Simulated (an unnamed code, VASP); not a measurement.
# Two plane-wave programs on Ca7Tl3I2

```
Ca I Tl
1.0
     5.28210    0.00000    0.00000
     2.64105  -13.34555    0.00000
     0.00000    0.00000   -5.26054
Ca I Tl
7 2 3
Cartesian
  0.0000 0.0000 0.0000
  2.6411 -2.6680 0.0000
  5.2821 -10.6775 0.0000
  2.6411 -8.0554 0.0000
  5.2821 -5.2902 0.0000
  2.6411 -10.6818 -2.6303
  5.2821 -2.6638 -2.6303
  2.6411 -10.6044 0.0000
  5.2821 -2.7412 0.0000
  2.6411 -5.5205 -2.6303
  5.2821 -7.8250 -2.6303
  2.6411 0.0000 -2.6303
```

Alike in both runs: task single point; functional PBE; k mesh 6 × 6 × 6; no spin polarisation.

```csv
,VASP,unnamed code
version,VASP 6.6.1,unnamed code
potentials or method,"VASP PAW PBE potentials, release 64 (Ca_sv, I, Tl_d)",PAW plane waves
plane-wave cutoff (eV),520,420
occupations,"fermi-dirac, width 0.1 eV",fermi-dirac
valence electrons in the cell,123,143
```

|  | VASP | unnamed code | unnamed code less VASP |
| --- | --- | --- | --- |
| pressure (GPa) | 9.3 | 9.2 | -0.12 |
| rms of the force components (eV/Å) | 1.152 | 1.143 | -0.0095 |

VASP's potentials hold 123 valence electrons a cell and the unnamed code's 143, so a difference there can come from the potentials and not from the codes.

Spin-orbit coupling is off throughout.

Time and hardware:

- unnamed code: 281 s of wall time on 1 thread of an Arm Neoverse V1, started by `dft run input.yaml --threads 1 --pin off --max-ram 2560MiB --backend cpu --events-out ev --progress --plain --runs-dir out`.

Each time is that of a single run on a shared host, so it is rough. A run may also have computed things that aren't shown. The unnamed code was a development build.
